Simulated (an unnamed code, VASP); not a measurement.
WSe4 in VASP and in the unnamed code

INCAR

```
PREC = Accurate
ENCUT = 600
EDIFF = 1E-6
ISMEAR = 0
SIGMA = 0.1
LREAL = F
LASPH = T
NELM = 150
ALGO = Normal
ISIF = 3
LWAVE = F
LCHARG = F
ISPIN = 2
MAGMOM = 0 0 0 0 0
LORBIT = 11
LMAXMIX = 4
GGA = PE
IBRION = 2
NSW = 90
EDIFFG = -0.04
```

File KPOINTS:

```
regular mesh
0
Gamma
  4 4 4
```

POSCAR

```
WSe4
1.0
    5.3808545000      0.0000000000      0.0000000000
    0.0000000000      5.3808545000      0.0000000000
    0.0000000000      0.0000000000      5.3808545000
W Se
1 4
Direct
    0.5000000000      0.5000000000      0.5000000000
    0.0000000000      0.0000000000      0.0000000000
    0.0000000000      0.5000000000      0.5000000000
    0.5000000000      0.0000000000      0.5000000000
    0.5000000000      0.5000000000      0.0000000000
```

Input for the unnamed code:

```yaml
crystal:
  lattice:
    - [5.3808545, 0.0, 0.0]
    - [0.0, 5.3808545, 0.0]
    - [0.0, 0.0, 5.3808545]
  atoms:
    - { symbol: W, position: [0.5, 0.5, 0.5] }
    - { symbol: Se, position: [0.0, 0.0, 0.0] }
    - { symbol: Se, position: [0.0, 0.5, 0.5] }
    - { symbol: Se, position: [0.5, 0.0, 0.5] }
    - { symbol: Se, position: [0.5, 0.5, 0.0] }
basis:
  ecutwfc: 420
kpoints:
  mp_grid: { grid: [4, 4, 4] }
hamiltonian:
  xc: pbe
scf:
  occupations: { method: gaussian, width: 0.1 }
  lower_state_search: "off"
output:
  forces: true
  stress: true
  eigenvalues: true
  populations: true
magnetization:
  spin_polarized: true
relax:
  adjacent_minimum: "off"
  f_tol: 0.04
  max_steps: 70
  cell: { stress_tol: 0.4 }
```

Alike in both runs: task relaxation of cell and atoms; functional PBE; k mesh 4 × 4 × 4; occupations gaussian, width 0.1 eV; collinear spin.

|  | VASP | unnamed code |
| --- | --- | --- |
| version | VASP 6.6.1 | unnamed code |
| potentials or method | VASP PAW PBE potentials, release 64 (W_sv, Se), cutoff 600 eV | scalar-relativistic, plane waves, PAW |
| valence electrons in the cell | 38 | 78 |

```csv
,VASP,unnamed code,unnamed code less VASP
"gap on the k mesh at the Fermi level, each at its own relaxed structure (eV)",none,none,-
relaxed volume (Å³/atom),23.64,23.59,-0.046
relaxed length of the cell vector where the two differ most in proportion (Å),4.907,4.904,-0.0032
```

A gap of «none» marks a metal or a gap that the smearing closes. VASP's potentials hold 38 valence electrons a cell and the unnamed code's 78, so a difference there can come from the potentials and not from the codes. The unnamed code's warnings: no starting moments.

Neither program's run includes spin-orbit coupling. Noted on VASP's run: the volume moved by over 15 %.

Run times:

|  | VASP | unnamed code |
| --- | --- | --- |
| wall time | not given | 71 s |
| run on | 1 core | 1 thread |
| processor | Intel Xeon 6975P-C (Granite Rapids) | Intel Xeon Platinum 8375C (Ice Lake) |
| launch command | `mpirun -np 1 vasp_std > vasp.out` | `dft run input.yaml --threads 1 --pin off --max-ram 2560MiB --backend cpu --events-out ev --progress --plain --runs-dir out` |

Each time is that of a single run on a shared host, so it is rough. The unnamed code's time covers its whole relaxation, of 5 steps. The unnamed code was a development build. These times show the scale of the cost.
